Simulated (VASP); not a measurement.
# Sr (Fm-3m) in VASP: a series of runs

The runs below take Sr through single point, with PBEsol.

All numbers are computed with VASP 6.6.1; they aren't measurements. Logs are shortened: lines on timing, memory, paths and dates and some standing lists are left out, and cuts for length are marked.

## Step 1: The cell of the first run

The structure is cubic, space group Fm-3m (No. 225). The conventional cell has a = 5.759 Å, b = 5.759 Å, c = 5.759 Å, α = 90.00°, β = 90.00°, γ = 90.00°. Sr (site symmetry m-3m) has 12 Sr at 4.07 Å within 5.3 Å.

## Step 2: Single point, PBEsol

The input, INCAR:

```
SYSTEM = Sr
PREC = Accurate
ENCUT = 500
EDIFF = 1E-6
ISMEAR = -4
SIGMA = 0.1
LREAL = .FALSE.
LASPH = .TRUE.
NELM = 120
ALGO = Normal
ISIF = 2
LWAVE = .FALSE.
LCHARG = .TRUE.
GGA = PS
LELF = .TRUE.
LVHAR = .TRUE.
NBANDS = 11
GGA_COMPAT = .FALSE.
```

The input, KPOINTS:

```
regular mesh
0
G
  11 11 11
  0 0 0
```

The input, POSCAR:

```
Sr
1.0
    0.0000000000      2.8795203606      2.8795203606
    2.8795203606      0.0000000000      2.8795203606
    2.8795203606      2.8795203606      0.0000000000
Sr
1
Direct
    0.0000000000      0.0000000000      0.0000000000
```

Potentials or basis: VASP PAW PBE potentials, release 64 (Sr_sv).

Command:

```bash
$ cat potpaw_PBE.64/Sr_sv/POTCAR > POTCAR
$ mpirun -np 1 vasp_std > vasp.out
```

OUTCAR:

```text
SYSTEM = Sr
   PREC = Accurate
   ENCUT = 500
   EDIFF = 1E-6
   ISMEAR = -4
   LREAL = .FALSE.
   LASPH = .TRUE.
   NELM = 120
   ISIF = 2
   GGA = PS

 ion  position               nearest neighbor table
   1  0.000  0.000  0.000-

  LATTYP: Found a face centered cubic cell.
 ALAT       =     5.7590407212

  Lattice vectors:

 A1 = (   0.0000000000,   2.8795203606,   2.8795203606)
 A2 = (   2.8795203606,   0.0000000000,   2.8795203606)
 A3 = (   2.8795203606,   2.8795203606,   0.0000000000)

Analysis of symmetry for initial positions (statically):
=====================================================================
 Subroutine PRICEL returns:
 Original cell was already a primitive cell.

 Routine SETGRP: Setting up the symmetry group for a
 face centered cubic supercell.

 Subroutine GETGRP returns: Found 48 space group operations
 (whereof 48 operations were pure point group operations)
 out of a pool of 48 trial point group operations.

The static configuration has the point symmetry O_h .

Analysis of symmetry for dynamics (positions and initial velocities):
=====================================================================
 Subroutine PRICEL returns:
 Original cell was already a primitive cell.

 Routine SETGRP: Setting up the symmetry group for a
 face centered cubic supercell.

 Subroutine GETGRP returns: Found 48 space group operations
 (whereof 48 operations were pure point group operations)
 out of a pool of 48 trial point group operations.

The dynamic configuration has the point symmetry O_h .

 Subroutine INISYM returns: Found 48 space group operations
 (whereof 48 operations are pure point group operations),
 and found     1 'primitive' translations

----------------------------------------------------------------------------------------

                                     Primitive cell

  volume of cell :      47.7519

  direct lattice vectors                    reciprocal lattice vectors
     0.000000000  2.879520361  2.879520361    -0.173640029  0.173640029  0.173640029
     2.879520361  0.000000000  2.879520361     0.173640029 -0.173640029  0.173640029
     2.879520361  2.879520361  0.000000000     0.173640029  0.173640029 -0.173640029

  length of vectors
     4.072256747  4.072256747  4.072256747     0.300753353  0.300753353  0.300753353

  position of ions in fractional coordinates (direct lattice)
     0.000000000  0.000000000  0.000000000

  ion indices of the primitive-cell ions
   primitive index   ion index
                 1           1

----------------------------------------------------------------------------------------

 KPOINTS: regular mesh

Automatic generation of k-mesh.
 Grid dimensions read from file:
 generate k-points for:   11   11   11

 Generating k-lattice:

  Cartesian coordinates                     Fractional coordinates (reciprocal lattice)
    -0.015785457  0.015785457  0.015785457     0.090909091  0.000000000  0.000000000
     0.015785457 -0.015785457  0.015785457     0.000000000  0.090909091  0.000000000
     0.015785457  0.015785457 -0.015785457     0.000000000  0.000000000  0.090909091

  Length of vectors
     0.027341214  0.027341214  0.027341214

  Shift w.r.t. Gamma in fractional coordinates (k-lattice)
     0.000000000  0.000000000  0.000000000

 TETIRR: Found    201 inequivalent tetrahedra from     7986

 Subroutine IBZKPT returns following result:
 ===========================================

 Found     56 irreducible k-points:

 Following reciprocal coordinates:
            Coordinates               Weight
  0.000000  0.000000  0.000000      1.000000
  0.090909  0.000000  0.000000      8.000000
  0.181818  0.000000  0.000000      8.000000
  0.272727  0.000000  0.000000      8.000000
  0.363636  0.000000  0.000000      8.000000
  0.454545  0.000000  0.000000      8.000000
[... 16 lines left out ...]
 -0.272727  0.181818  0.000000     24.000000
 -0.181818  0.181818  0.000000     12.000000
 [... further k-points ...]
   k-points           NKPTS =     56   k-points in BZ     NKDIM =     56   number of bands    NBANDS=     11
   number of dos      NEDOS =    301   number of ions     NIONS =      1
   total plane-waves  NPLWV =  27000
   dimension x,y,z NGX =    30 NGY =   30 NGZ =   30
   dimension x,y,z NGXF=    60 NGYF=   60 NGZF=   60
   ions per type =               1
   NGX,Y,Z   is equivalent  to a cutoff of  12.25, 12.25, 12.25 a.u.
   NGXF,Y,Z  is equivalent  to a cutoff of  24.49, 24.49, 24.49 a.u.
 SYSTEM =  Sr
   PREC   = accura    normal or accurate (medium, high low for compatibility)
   ISTART =      0    job   : 0-new  1-cont  2-samecut
   ICHARG =      2    charge: 1-file 2-atom 10-const
   ISPIN  =      1    spin polarized calculation?
   LNONCOLLINEAR =      F non collinear calculations
   LSORBIT =      F    spin-orbit coupling
   LASPH  =      T    aspherical Exc in radial PAW
   ENCUT  =  500.0 eV  36.75 Ry    6.06 a.u.   7.42  7.42  7.42*2*pi/ulx,y,z
   NELM   =    120;   NELMIN=  2; NELMDL= -5     # of ELM steps
   EDIFF  = 0.1E-05   stopping-criterion for ELM
   LREAL  =      F    real-space projection
   EDIFFG = 0.1E-04   stopping-criterion for IOM
   NSW    =      0    number of steps for IOM
   IBRION =     -1    ionic relax: 0-MD 1-quasi-New 2-CG
   NFREE  =      0    steps in history (QN), initial steepest desc. (CG)
   ISIF   =      2    stress and relaxation
   ISYM   =      2    0-nonsym 1-usesym 2-fastsym
   POTIM  = 0.5000    time-step for ionic-motion
   TEBEG  =    0.0;   TEEND  =   0.0 temperature during run
   PSTRESS=    0.0 pullay stress
   NELECT =      10.0000    total number of electrons
   NUPDOWN=      -1.0000    fix difference up-down
   EMIN   =  10.00;   EMAX   =-10.00  energy-range for DOS
   EFERMI =   0.00;   METHOD = LEGACY
   ISMEAR =    -4;   SIGMA  =   0.10  broadening in eV -4-tet -1-fermi 0-gaus
   EFERMI_NEDOS =   21; number of points for ismear=-14 and -15
   IALGO  =     38    algorithm
   IMIX   =      4    mixing-type and parameters
     AMIX     =   0.40;   BMIX     =  1.00
     AMIX_MAG =   1.60;   BMIX_MAG =  1.00
  volume/ion in A,a.u.               =      47.75       322.25
  Fermi-wavevector in a.u.,A,eV,Ry     =   0.972176  1.837145 12.859209  0.945125
  Thomas-Fermi vector in A             =   2.102453
   LORBIT       =      0    0 simple, 1 ext, 2 COOP (PROOUT), +10 PAW based schemes
   GGA     = PS    functional components
   LHFCALC =     F    Hartree Fock is set to
   AEXX    =    0.0000 exact exchange contribution
   IVDW    =     0    specifies the selected vdW correction
   LEPSILON=     F    determine dielectric tensor
   LRPA    =     F    only Hartree local field effects (RPA)
 non-spin polarized calculation
 Fermi weights with tetrahedron method witout Bloechl corrections
  energy-cutoff  :      500.00
  volume of cell :       47.75
 maximum number of plane-waves:      1243
 NGX is ok and might be reduce to    30

 number of electron      10.0000000 magnetization

 Free energy of the ion-electron system (eV)
  ---------------------------------------------------
  ext. energy  EPLUGINS =         0.00000000
  ---------------------------------------------------
  free energy    TOTEN  =        -1.82891331 eV

  energy without entropy =       -1.82891331  energy(sigma->0) =       -1.82891331

 E-fermi :   2.0136     XC(G=0):  -7.8829

 val. band max:        1.9716270537   @ k =  -0.2727   0.4545   0.1818
 cond. band min:       2.1087586788   @ k =  -0.3636   0.2727   0.0909
 fundamental gap:      0.1371316251
 Fermi energy:         2.0136068865

 k-point     1 :       0.0000    0.0000    0.0000
  band No.  band energies     occupation
      1     -34.2749      2.00000
      2     -16.1411      2.00000
      3     -16.1411      2.00000
      4     -16.1411      2.00000
      5      -1.8729      2.00000
      6       4.4749      0.00000
      7       4.4749      0.00000
      8       4.4749      0.00000
      9       6.1918      0.00000
     10       6.1918      0.00000
     11       9.5524      0.00000

 k-point     2 :       0.0909    0.0000    0.0000
  band No.  band energies     occupation
      1     -34.2728      2.00000
      2     -16.1681      2.00000
      3     -16.1446      2.00000
      4     -16.1446      2.00000
      5      -1.7194      2.00000
      6       4.2424      0.00000
      7       4.5477      0.00000
      8       4.5477      0.00000
      9       6.0911      0.00000
     10       6.0911      0.00000
     11       9.9465      0.00000

 k-point     3 :       0.1818    0.0000    0.0000
  band No.  band energies     occupation
      1     -34.2670      2.00000
      2     -16.2395      2.00000
      3     -16.1538      2.00000
      4     -16.1538      2.00000
      5      -1.2814      2.00000
      6       3.7256      0.00000
      7       4.6713      0.00000
      8       4.6713      0.00000
      9       5.9786      0.00000
     10       5.9786      0.00000
     11      10.0202      0.00000

 k-point     4 :       0.2727    0.0000    0.0000
  band No.  band energies     occupation
      1     -34.2593      2.00000
      2     -16.3309      2.00000
      3     -16.1659      2.00000
      4     -16.1659      2.00000
      5      -0.6282      2.00000
      6       3.1708      0.00000
      7       4.6164      0.00000
      8       4.6164      0.00000
      9       6.2252      0.00000
     10       6.2252      0.00000
     11       9.2420      0.00000
[... 239 lines left out ...]
 k-point    22 :      -0.3636    0.1818    0.0000
  band No.  band energies     occupation
      1     -34.2456      2.00000
      2     -16.4191      2.00000
      3     -16.2551      2.00000
      4     -16.1918      2.00000
      5       1.0267      2.00000
      6       2.4145      0.00000
      7       3.5373      0.00000
      8       4.7578      0.00000
      9       6.6384      0.00000
     10       7.6197      0.00000
     11       8.5135      0.00000

 k-point    23 :      -0.2727    0.1818    0.0000
  band No.  band energies     occupation
      1     -34.2503      2.00000
      2     -16.3758      2.00000
      3     -16.2450      2.00000
      4     -16.1769      2.00000
      5       0.3256      2.00000
      6       2.8574      0.00000
      7       3.6591      0.00000
      8       4.8989      0.00000
      9       5.8882      0.00000
     10       7.5871      0.00000
     11       9.1788      0.00000

 k-point    24 :      -0.1818    0.1818    0.0000
  band No.  band energies     occupation
      1     -34.2568      2.00000
      2     -16.3224      2.00000
      3     -16.2164      2.00000
      4     -16.1628      2.00000
      5      -0.3919      2.00000
      6       3.1846      0.00000
      7       4.0765      0.00000
      8       5.1603      0.00000
      9       5.2855      0.00000
     10       6.9676      0.00000
     11      10.0352      0.00000

 [... further k-points ...]

------------------------ aborting loop because EDIFF is reached ----------------------------------------

  FORCE on cell =-STRESS in cart. coord.  units (eV):
  Direction    XX          YY          ZZ          XY          YZ          ZX
  --------------------------------------------------------------------------------------
  -------------------------------------------------------------------------------------
  Total        0.3431972      0.3431972      0.3431972      0.0000000      0.0000000     -0.0000000
  in kB       11.5149984     11.5149984     11.5149984      0.0000000      0.0000000     -0.0000000
  external PRESSURE =      11.5149984 kB  Pullay stress =       0.0000000 kB

 VOLUME and BASIS-vectors are now :
 -----------------------------------------------------------------------------
  energy-cutoff  :      500.00
  volume of cell :       47.75
      direct lattice vectors                 reciprocal lattice vectors
     0.000000000  2.879520361  2.879520361    -0.173640029  0.173640029  0.173640029
     2.879520361  0.000000000  2.879520361     0.173640029 -0.173640029  0.173640029
     2.879520361  2.879520361  0.000000000     0.173640029  0.173640029 -0.173640029

 POSITION                                       TOTAL-FORCE (eV/Angst)
 -----------------------------------------------------------------------------------
      0.00000      0.00000      0.00000        -0.000000     -0.000000      0.000000
 -----------------------------------------------------------------------------------
    total drift:                               -0.000000     -0.000000      0.000000

  FREE ENERGIE OF THE ION-ELECTRON SYSTEM (eV)
  ---------------------------------------------------
  free  energy   TOTEN  =        -1.8289133069 eV

  energy  without entropy=       -1.8289133069  energy(sigma->0) =       -1.82891331
```

It took 31 s on 1 thread of Intel Xeon 8481C, shared host; peak memory 0.18 GiB.

What came out:

```yaml
Free_energy: -1.8289 eV
Pressure: 1.2 GPa
```

Levels at points of the mesh, in eV from the Fermi level:
| k point | band 2 | band 3 | band 4 | band 5 | band 6 | band 7 | band 8 | band 9 |
| --- | --- | --- | --- | --- | --- | --- | --- | --- |
| (0.00, 0.00, 0.00) | -18.15 | -18.15 | -18.15 | -3.89 | 2.46 | 2.46 | 2.46 | 4.18 |

Caveat: the PAW data sets were made with another functional, which shifts forces and pressure a little; tetrahedron occupations give inexact forces and stress in metals.

## Step 3: Single point, PBEsol

This run uses another cell than the first one, of 35.29 Å³/atom.

The input, INCAR:

```
SYSTEM = Sr
  ALGO = Normal
  EDIFF = 1E-6
  ENCUT = 500
  GGA = PS
  GGA_COMPAT = .False.
  ISIF = 2
  ISMEAR = -1
  LASPH = .True.
  LCHARG = .False.
  LREAL = .False.
  LWAVE = .False.
  NBANDS = 11
  NELM = 120
  PREC = Accurate
  SIGMA = 0.05
```

The input, KPOINTS:

```
k-points
0
Gamma
  14 14 14
  0 0 0
```

The input, POSCAR:

```
Sr
1.0
    0.0000000000      2.6035175856      2.6035175856
    2.6035175856      0.0000000000      2.6035175856
    2.6035175856      2.6035175856      0.0000000000
Sr
1
Direct
    0.0000000000      0.0000000000      0.0000000000
```

Potentials or basis: VASP PAW PBE potentials, release 64 (Sr_sv).

Command:

```bash
$ cat potpaw_PBE.64/Sr_sv/POTCAR > POTCAR
$ mpirun -np 1 vasp_std > vasp.out
```

It used 28 s of CPU time on 1 thread of Intel(R) Xeon(R) Processor (Emerald Rapids), with other jobs on the host.

Results (log left out):

```
Free energy            : -1.4893 eV
Pressure               : 8.7 GPa
Band gap on the k mesh : zero (bands 5 and 6 overlap by 0.25 eV)
```

Levels at points of the mesh, in eV from the Fermi level:
```tsv
k point	band 2	band 3	band 4	band 5	band 6	band 7	band 8	band 9
(0.00, 0.00, 0.00)	-17.43	-17.43	-17.43	-4.16	2.82	2.82	2.82	5.17
(0.50, 0.00, 0.00)	-18.29	-17.54	-17.54	-1.38	1.18	2.56	2.56	6.90
(0.50, 0.50, 0.00)	-18.23	-17.73	-17.73	-1.27	-0.18	2.70	6.94	7.43
```

Caveat: the cell stands under pressure; the PAW data sets were made with another functional, which shifts forces and pressure a little.

## Step 4: Single point, PBEsol (23.36 Å³/atom)

This run uses another cell than the first one, of 23.36 Å³/atom.

The input, INCAR:

```
PREC     = Accurate       # precision mode
ENCUT    = 500            # plane-wave cutoff, eV
EDIFF    = 1E-6           # SCF threshold, eV
ISMEAR   = -1             # smearing method
SIGMA    = 0.05           # smearing width, eV
LREAL    = F              # projectors in reciprocal space
LASPH    = T              # aspherical terms in the spheres
NELM     = 120            # most SCF steps
ALGO     = Normal         # electronic algorithm
ISIF     = 2              # what is computed and relaxed
LWAVE    = F              # write WAVECAR
LCHARG   = T              # write CHGCAR
GGA      = PS             # functional
LELF     = T              # ELF
LVHAR    = T            
NBANDS   = 11             # bands
GGA_COMPAT= F
```

The input, KPOINTS:

```
regular mesh
0
Gamma
  11 11 11
```

The input, POSCAR:

```
Sr
1.0
    0.0000000000      2.2687939174      2.2687939174
    2.2687939174      0.0000000000      2.2687939174
    2.2687939174      2.2687939174      0.0000000000
Sr
1
Direct
    0.0000000000      0.0000000000      0.0000000000
```

Command:

```bash
$ cat potpaw_PBE.64/Sr_sv/POTCAR > POTCAR
$ mpirun -np 1 vasp_std > vasp.out
```

Run time: 21 s. Hardware: 1 thread of Intel Xeon 8481C, shared host; peak memory 0.14 GiB.

Results (log left out):

| Property | Result |
| --- | --- |
| Free energy | -0.1957 eV |
| Pressure | 30.0 GPa |
| Band gap on the k mesh | zero (bands 5 and 6 overlap by 1.46 eV) |

Levels at points of the mesh, in eV from the Fermi level:
```
           k point  band 2  band 3  band 4  band 5  band 6  band 7  band 8  band 9
(0.00, 0.00, 0.00)  -16.32  -16.32  -16.32   -3.76    3.30    3.30    3.30    6.85
```

Caveat: the cell stands under pressure; the PAW data sets were made with another functional, which shifts forces and pressure a little.

[end of part 1 of 2]

The gap in the log of VASP goes by the Fermi energy; the results here count the filled bands.